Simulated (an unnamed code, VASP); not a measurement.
# BaTiO3: VASP beside the unnamed code

```xyz
5
Lattice="3.9724 0.0000 0.0000 0.0000 3.8635 0.0000 0.0000 0.0000 4.1122" Properties=species:S:1:pos:R:3 pbc="T T T"
Ba    0.0000    0.0000   -0.0175
Ti    1.9862    1.9318    1.9636
O     1.9862    1.9318    0.1360
O     1.9862    0.0000    2.1481
O     0.0000    1.9318    2.1149
```

Change from the starting cell: uniaxial_y strain -2.7%.

Alike in both runs: task single point; functional r2SCAN; k mesh 6 × 6 × 6; no spin polarisation.

|  | VASP | unnamed code |
| --- | --- | --- |
| version | VASP 6.6.1 | unnamed code |
| potentials or method | VASP PAW PBE potentials, release 64 (Ba_sv, Ti_sv, O_h) | plane waves, PAW |
| plane-wave cutoff (eV) | 1480 | 500 |
| occupations | gaussian, width 0.01 eV | fixed |
| valence electrons in the cell | 40 | 40 |

The unnamed code gave:

| Item | Value |
| --- | --- |
| gap on the k mesh at the Fermi level (eV) | 2.28 |
| pressure (GPa) | 5.2 |
| traceless stress, the component that is largest in VASP (GPa) | 4.06 |
| rms of the force components (eV/Å) | 0.000 |

Q: What did VASP give for the same quantities?

A: gap on the k mesh at the Fermi level (eV): 2.28; pressure (GPa): 7.2; traceless stress, the component that is largest in VASP (GPa): 4.16; rms of the force components (eV/Å): 0.042.

VASP's potentials were made for PBE, not for r2SCAN. Atom by atom the forces differ by 0.042 eV/Å (rms over components).

Neither program's run includes spin-orbit coupling.

Run times:

|  | VASP | unnamed code |
| --- | --- | --- |
| wall time | not given | 6.9 s |
| run on | 1 core | 4 threads |
| processor | Intel Xeon 6975P-C (Granite Rapids) | Arm Neoverse V2 |
| launch command | `mpirun -np 1 vasp_std > vasp.out` | `dft run input.yaml --threads 4 --pin off --max-ram 5529MiB --backend cpu --events-out ev --progress --plain --runs-dir out` |

Each time is that of a single run on a host shared with other jobs, which can slow it. A time includes anything else that the run computed. The unnamed code was a development build. These times show the scale of the cost.
